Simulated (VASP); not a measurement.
# WSe2 in VASP: single point with r2SCAN

Aim: the single point of WSe2 with r2SCAN.

Everything below comes from runs of VASP 6.6.1. Logs are shortened: lines on timing, memory, paths and dates and some standing lists are left out, and cuts for length are marked.

## Step 1: The cell of the first run

The cell holds a slab with vacuum, 6 atoms: a = 3.364 Å, b = 3.327 Å, c = 24.082 Å, α = 90.00°, β = 90.00°, γ = 120.37°.

## Step 2: Single point, r2SCAN (strain +0.0150 x Voigt [1, 0, 0, 0, 0, 0])

Contents of POSCAR:

```
WSe2
1.0
    3.3644396779      0.0000000000      0.0000000000
   -1.6822198389      2.8706307690      0.0000000000
    0.0000000000      0.0000000000     24.0817853218
W Se
2 4
Direct
    0.6666666667      0.3333333333      0.1423922113
    0.3333333333      0.6666666667      0.8576077887
    0.3333333333      0.6666666667      0.2113531704
    0.6666666667      0.3333333333      0.9266195386
    0.3333333333      0.6666666667      0.0733804614
    0.6666666667      0.3333333333      0.7886468296
```

Contents of INCAR.step1:

```
SYSTEM = WSe2
PREC = Accurate
ENCUT = 550
ISMEAR = 0
SIGMA = 0.05
LREAL = .False.
LASPH = .True.
NELM = 120
NBANDS = 35
GGA = PE
ALGO = Normal
EDIFF = 1E-5
LWAVE = .True.
LCHARG = .False.
GGA_COMPAT = .False.
```

Contents of INCAR.step2:

```
SYSTEM = WSe2
PREC = Accurate
ENCUT = 550
EDIFF = 1E-6
ISMEAR = 0
SIGMA = 0.05
LREAL = .False.
LASPH = .True.
NELM = 120
ALGO = Normal
ISIF = 2
LWAVE = .False.
LCHARG = .False.
METAGGA = R2SCAN
LMIXTAU = .True.
NBANDS = 35
ISTART = 1
GGA_COMPAT = .False.
```

Contents of KPOINTS:

```
Automatic mesh
0
Gamma
  12 12 2
  0 0 0
```

Potentials or basis: VASP PAW PBE potentials, release 64 (W_sv, Se).

Started as:

```sh
$ cat potpaw_PBE.64/W_sv/POTCAR potpaw_PBE.64/Se/POTCAR > POTCAR
$ cp INCAR.step1 INCAR
$ mpirun -np 1 vasp_std > vasp.out
$ cp INCAR.step2 INCAR
$ mpirun -np 1 vasp_std > vasp.out
```

OUTCAR:

```text
SYSTEM = WSe2
   PREC = Accurate
   ENCUT = 550
   EDIFF = 1E-6
   ISMEAR = 0
   LREAL = .False.
   LASPH = .True.
   NELM = 120
   ISIF = 2
   METAGGA = R2SCAN
   ISTART = 1

 ion  position               nearest neighbor table
   1  0.667  0.333  0.142-   3 2.53   5 2.53   3 2.55   3 2.55   5 2.55   5 2.55
   2  0.333  0.667  0.858-   6 2.53   4 2.53   6 2.55   6 2.55   4 2.55   4 2.55
   3  0.333  0.667  0.211-   1 2.53   1 2.55   1 2.55
   4  0.667  0.333  0.927-   2 2.53   2 2.55   2 2.55
   5  0.333  0.667  0.073-   1 2.53   1 2.55   1 2.55
   6  0.667  0.333  0.789-   2 2.53   2 2.55   2 2.55

  Warning from LATTYP: Monoclinic adjustment (A1->A3, A2->A1, A3->A2)!
  LATTYP: Found a base centered orthorhombic cell.
 ALAT       =     3.3644396779
 B/A-ratio  =     1.7064539976
 C/A-ratio  =     7.1577402561

  Lattice vectors:

 A1 = (   1.6822198389,  -2.8706307690,   0.0000000000)
 A2 = (   1.6822198390,   2.8706307690,   0.0000000000)
 A3 = (   0.0000000000,   0.0000000000,  24.0817853218)

Analysis of symmetry for initial positions (statically):
=====================================================================
 Subroutine PRICEL returns:
 Original cell was already a primitive cell.

 Routine SETGRP: Setting up the symmetry group for a
 base centered orthorhombic supercell.

 Subroutine GETGRP returns: Found  4 space group operations
 (whereof  4 operations were pure point group operations)
 out of a pool of  8 trial point group operations.

The static configuration has the point symmetry C_2h.

Analysis of symmetry for dynamics (positions and initial velocities):
=====================================================================
 Subroutine PRICEL returns:
 Original cell was already a primitive cell.

 Routine SETGRP: Setting up the symmetry group for a
 base centered orthorhombic supercell.

 Subroutine GETGRP returns: Found  4 space group operations
 (whereof  4 operations were pure point group operations)
 out of a pool of  8 trial point group operations.

The dynamic configuration has the point symmetry C_2h.

 Subroutine INISYM returns: Found  4 space group operations
 (whereof  4 operations are pure point group operations),
 and found     1 'primitive' translations

----------------------------------------------------------------------------------------

                                     Primitive cell

  volume of cell :     232.5834

  direct lattice vectors                    reciprocal lattice vectors
     3.364439678  0.000000000  0.000000000     0.297226313  0.174177747  0.000000000
    -1.682219839  2.870630769  0.000000000     0.000000000  0.348355494  0.000000000
     0.000000000  0.000000000 24.081785322     0.000000000  0.000000000  0.041525160

  length of vectors
     3.364439678  3.327218748 24.081785322     0.344501623  0.348355494  0.041525160

  position of ions in fractional coordinates (direct lattice)
     0.666666667  0.333333333  0.142392211
     0.333333333  0.666666667  0.857607789
     0.333333333  0.666666667  0.211353170
     0.666666667  0.333333333  0.926619539
     0.333333333  0.666666667  0.073380461
     0.666666667  0.333333333  0.788646830

  ion indices of the primitive-cell ions
   primitive index   ion index
                 1           1
                 2           2
                 3           3
                 4           4
                 5           5
                 6           6

----------------------------------------------------------------------------------------

 KPOINTS: Automatic mesh

Automatic generation of k-mesh.
 Grid dimensions read from file:
 generate k-points for:   12   12    2

 Generating k-lattice:

  Cartesian coordinates                     Fractional coordinates (reciprocal lattice)
     0.024768859  0.014514812  0.000000000     0.083333333  0.000000000  0.000000000
     0.000000000  0.029029625  0.000000000     0.000000000  0.083333333  0.000000000
     0.000000000  0.000000000  0.020762580     0.000000000  0.000000000  0.500000000

  Length of vectors
     0.028708469  0.029029625  0.020762580

  Shift w.r.t. Gamma in fractional coordinates (k-lattice)
     0.000000000  0.000000000  0.000000000

 Subroutine IBZKPT returns following result:
 ===========================================

 Found     86 irreducible k-points:

 Following reciprocal coordinates:
            Coordinates               Weight
  0.000000  0.000000  0.000000      1.000000
  0.083333  0.000000  0.000000      4.000000
  0.166667  0.000000  0.000000      4.000000
  0.250000  0.000000  0.000000      4.000000
  0.333333  0.000000  0.000000      4.000000
  0.416667  0.000000  0.000000      4.000000
[... 16 lines left out ...]
  0.333333  0.166667  0.000000      4.000000
  0.416667  0.166667  0.000000      4.000000
 [... further k-points ...]
   k-points           NKPTS =     86   k-points in BZ     NKDIM =     86   number of bands    NBANDS=     35
   number of dos      NEDOS =    301   number of ions     NIONS =      6
   total plane-waves  NPLWV = 150528
   dimension x,y,z NGX =    28 NGY =   28 NGZ =  192
   dimension x,y,z NGXF=    56 NGYF=   56 NGZF=  384
   ions per type =               2   4
   NGX,Y,Z   is equivalent  to a cutoff of  13.84, 13.99, 13.25 a.u.
   NGXF,Y,Z  is equivalent  to a cutoff of  27.67, 27.98, 26.51 a.u.
 SYSTEM =  WSe2
   PREC   = accura    normal or accurate (medium, high low for compatibility)
   ISTART =      1    job   : 0-new  1-cont  2-samecut
   ICHARG =      0    charge: 1-file 2-atom 10-const
   ISPIN  =      1    spin polarized calculation?
   LNONCOLLINEAR =      F non collinear calculations
   LSORBIT =      F    spin-orbit coupling
   LASPH  =      T    aspherical Exc in radial PAW
   ENCUT  =  550.0 eV  40.42 Ry    6.36 a.u.   6.43  6.36 46.05*2*pi/ulx,y,z
   NELM   =    120;   NELMIN=  2; NELMDL=  0     # of ELM steps
   EDIFF  = 0.1E-05   stopping-criterion for ELM
   LREAL  =      F    real-space projection
   EDIFFG = 0.1E-04   stopping-criterion for IOM
   NSW    =      0    number of steps for IOM
   IBRION =     -1    ionic relax: 0-MD 1-quasi-New 2-CG
   NFREE  =      0    steps in history (QN), initial steepest desc. (CG)
   ISIF   =      2    stress and relaxation
   ISYM   =      2    0-nonsym 1-usesym 2-fastsym
   POTIM  = 0.5000    time-step for ionic-motion
   TEBEG  =    0.0;   TEEND  =   0.0 temperature during run
   PSTRESS=    0.0 pullay stress
   NELECT =      52.0000    total number of electrons
   NUPDOWN=      -1.0000    fix difference up-down
   EMIN   =  10.00;   EMAX   =-10.00  energy-range for DOS
   EFERMI =   0.00;   METHOD = LEGACY
   ISMEAR =     0;   SIGMA  =   0.05  broadening in eV -4-tet -1-fermi 0-gaus
   EFERMI_NEDOS =   21; number of points for ismear=-14 and -15
   IALGO  =     38    algorithm
   IMIX   =      4    mixing-type and parameters
     AMIX     =   0.40;   BMIX     =  1.00
     AMIX_MAG =   1.60;   BMIX_MAG =  1.00
  volume/ion in A,a.u.               =      38.76       261.59
  Fermi-wavevector in a.u.,A,eV,Ry     =   0.993611  1.877652 13.432524  0.987263
  Thomas-Fermi vector in A             =   2.125505
   LORBIT       =      0    0 simple, 1 ext, 2 COOP (PROOUT), +10 PAW based schemes
   METAGGA = R2SCAN    functional components
   LHFCALC =     F    Hartree Fock is set to
   AEXX    =    0.0000 exact exchange contribution
   IVDW    =     0    specifies the selected vdW correction
   LEPSILON=     F    determine dielectric tensor
   LRPA    =     F    only Hartree local field effects (RPA)
 non-spin polarized calculation
 Gauss-broadening in eV      SIGMA  =   0.05
  energy-cutoff  :      550.00
  volume of cell :      232.58
 maximum number of plane-waves:      6873
 NGX is ok and might be reduce to    28

 number of electron      52.0000000 magnetization

 Free energy of the ion-electron system (eV)
  ---------------------------------------------------
  ext. energy  EPLUGINS =         0.00000000
  ---------------------------------------------------
  free energy    TOTEN  =      -163.53227950 eV

  energy without entropy =     -163.53227950  energy(sigma->0) =     -163.53227950

 E-fermi :   0.9143     XC(G=0):  -6.4043

 val. band max:        0.5481062047   @ k =   0.0000   0.0000   0.0000
 cond. band min:       2.0225853126   @ k =   0.3333   0.3333   0.5000
 fundamental gap:      1.4744791079
 Fermi energy:         0.9143438318

 k-point     1 :       0.0000    0.0000    0.0000
  band No.  band energies     occupation
      1     -75.5842      2.00000
      2     -75.5842      2.00000
      3     -39.1423      2.00000
      4     -39.1423      2.00000
      5     -39.0721      2.00000
      6     -39.0721      2.00000
[... 27 lines left out ...]
     34       3.7378      0.00000
     35       5.3347      0.00000

 k-point     2 :       0.0833    0.0000    0.0000
  band No.  band energies     occupation
      1     -75.5836      2.00000
      2     -75.5836      2.00000
      3     -39.1396      2.00000
      4     -39.1396      2.00000
      5     -39.0840      2.00000
      6     -39.0840      2.00000
[... 27 lines left out ...]
     34       3.7017      0.00000
     35       5.6714      0.00000

 k-point     3 :       0.1667    0.0000    0.0000
  band No.  band energies     occupation
      1     -75.5819      2.00000
      2     -75.5819      2.00000
      3     -39.1321      2.00000
      4     -39.1321      2.00000
      5     -39.1204      2.00000
      6     -39.1204      2.00000
[... 27 lines left out ...]
     34       4.1207      0.00000
     35       6.1253      0.00000

 k-point     4 :       0.2500    0.0000    0.0000
  band No.  band energies     occupation
      1     -75.5796      2.00000
      2     -75.5796      2.00000
      3     -39.1720      2.00000
      4     -39.1720      2.00000
      5     -39.1218      2.00000
      6     -39.1218      2.00000
[... 27 lines left out ...]
     34       4.5603      0.00000
     35       6.6942      0.00000

 k-point     5 :       0.3333    0.0000    0.0000
  band No.  band energies     occupation
      1     -75.5773      2.00000
      2     -75.5773      2.00000
      3     -39.2235      2.00000
      4     -39.2235      2.00000
      5     -39.1116      2.00000
      6     -39.1116      2.00000
[... 638 lines left out ...]
 k-point    22 :       0.2500    0.1667    0.0000
  band No.  band energies     occupation
      1     -75.5762      2.00000
      2     -75.5762      2.00000
      3     -39.2220      2.00000
      4     -39.2220      2.00000
      5     -39.1213      2.00000
      6     -39.1213      2.00000
[... 27 lines left out ...]
     34       5.2451      0.00000
     35       7.2664      0.00000

 k-point    23 :       0.3333    0.1667    0.0000
  band No.  band energies     occupation
      1     -75.5748      2.00000
      2     -75.5748      2.00000
      3     -39.2487      2.00000
      4     -39.2487      2.00000
      5     -39.1337      2.00000
      6     -39.1337      2.00000
[... 27 lines left out ...]
     34       5.2674      0.00000
     35       6.2380      0.00000

 k-point    24 :       0.4167    0.1667    0.0000
  band No.  band energies     occupation
      1     -75.5743      2.00000
      2     -75.5743      2.00000
      3     -39.2576      2.00000
      4     -39.2576      2.00000
      5     -39.1377      2.00000
      6     -39.1377      2.00000
[... 27 lines left out ...]
     34       5.1882      0.00000
     35       5.8529      0.00000

 [... further k-points ...]

------------------------ aborting loop because EDIFF is reached ----------------------------------------

  FORCE on cell =-STRESS in cart. coord.  units (eV):
  Direction    XX          YY          ZZ          XY          YZ          ZX
  --------------------------------------------------------------------------------------
  -------------------------------------------------------------------------------------
  Total       -2.4106992     -0.5466766     -0.7911413     -0.0000000     -0.0041619     -0.0000000
  in kB      -16.6063752     -3.7658439     -5.4498665     -0.0000000     -0.0286697     -0.0000000
  external PRESSURE =      -8.6073619 kB  Pullay stress =       0.0000000 kB

 VOLUME and BASIS-vectors are now :
 -----------------------------------------------------------------------------
  energy-cutoff  :      550.00
  volume of cell :      232.58
      direct lattice vectors                 reciprocal lattice vectors
     3.364439678  0.000000000  0.000000000     0.297226313  0.174177747  0.000000000
    -1.682219839  2.870630769  0.000000000     0.000000000  0.348355494  0.000000000
     0.000000000  0.000000000 24.081785322     0.000000000  0.000000000  0.041525160

 POSITION                                       TOTAL-FORCE (eV/Angst)
 -----------------------------------------------------------------------------------
      1.68222      0.95688      3.42906         0.000000      0.095338     -0.000264
     -0.00000      1.91375     20.65273        -0.000000     -0.095338      0.000264
     -0.00000      1.91375      5.08976        -0.000000     -0.047790     -0.114412
      1.68222      0.95688     22.31465         0.000000      0.048135     -0.113256
     -0.00000      1.91375      1.76713        -0.000000     -0.048135      0.113256
      1.68222      0.95688     18.99202         0.000000      0.047790      0.114412
 -----------------------------------------------------------------------------------
    total drift:                               -0.000000      0.000000     -0.000000

  FREE ENERGIE OF THE ION-ELECTRON SYSTEM (eV)
  ---------------------------------------------------
  free  energy   TOTEN  =      -163.5322794964 eV

  energy  without entropy=     -163.5322794964  energy(sigma->0) =     -163.53227950
```

It took 1.8 h on 1 thread of Oxide Virtual Turin-like, shared host; peak memory 0.82 GiB.

Results:

```
Free energy            : -163.5323 eV
Largest force          : 0.124 eV/Å
Band gap on the k mesh : 1.47 eV (least direct gap 1.54 eV)
```

Forces in eV/Å, atoms in the order of the input:
```
W    0.000  0.095  0.000
W    0.000 -0.095  0.000
Se   0.000 -0.048 -0.114
Se   0.000  0.048 -0.113
Se   0.000 -0.048  0.113
Se   0.000  0.048  0.114
```

Caveat: the cell differs from its parent crystal (strain +0.0150 x Voigt [1, 0, 0, 0, 0, 0]); there is no dipole correction, which matters where the two faces differ; the PAW data sets were made with another functional, which shifts forces and pressure a little; spin-orbit coupling is left out, which moves the levels of the heavy elements.
